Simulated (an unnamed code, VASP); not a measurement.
## Mg5Te in VASP and in the unnamed code

```xyz
6
Lattice="3.6304 -3.0372 0.0000 3.6304 3.0372 0.0000 -3.5993 0.0000 6.5640" Properties=species:S:1:pos:R:3 pbc="T T T"
Mg    3.6304    0.0000    0.0000
Mg    1.8152   -1.5186    0.0000
Mg    1.8152    1.5186    0.0000
Mg    0.0155    1.5186    3.2820
Mg    0.0155   -1.5186    3.2820
Te    1.8307    0.0000    3.2820
```

Alike in both runs: task relaxation of cell and atoms; functional PBE; k mesh 4 × 4 × 4; occupations gaussian, width 0.1 eV; no spin polarisation.

|  | VASP | unnamed code |
| --- | --- | --- |
| version | VASP 6.6.1 | unnamed code |
| potentials or method | VASP PAW PBE potentials, release 64 (Mg, Te), cutoff 600 eV | scalar-relativistic, plane waves, PAW |
| valence electrons in the cell | 16 | 66 |

The unnamed code gave:

| Property | Result |
| --- | --- |
| gap on the k mesh at the Fermi level, each at its own relaxed structure (eV) | none |
| relaxed volume (Å³/atom) | 28.39 |
| relaxed cell length with the largest relative difference (Å) | 7.539 |

**Question.** Estimate VASP's values.

**Answer.** gap on the k mesh at the Fermi level, each at its own relaxed structure (eV): none; relaxed volume (Å³/atom): 28.16; relaxed cell length with the largest relative difference (Å): 7.501.

A gap of «none» marks a metal or a gap that the smearing closes. VASP's potentials hold 16 valence electrons a cell and the unnamed code's 66, so a difference there can come from the potentials and not from the codes.

Neither program's run includes spin-orbit coupling. Noted on VASP's run: the volume moved by over 15 %.

Time and hardware:

|  | VASP | unnamed code |
| --- | --- | --- |
| wall time | not given | 31 s |
| run on | 1 core | 4 threads |
| processor | Intel Xeon 6975P-C (Granite Rapids) | Arm Neoverse V1 |
| launch command | `mpirun -np 1 vasp_std > vasp.out` | `dft run input.yaml --threads 4 --pin off --max-ram 8192MiB --backend cpu --events-out ev --progress --plain --runs-dir out` |

Each time is that of a single run on a host shared with other jobs, which can slow it. The unnamed code's time covers its whole relaxation, of 14 steps. The unnamed code was a development build. These times show the scale of the cost.
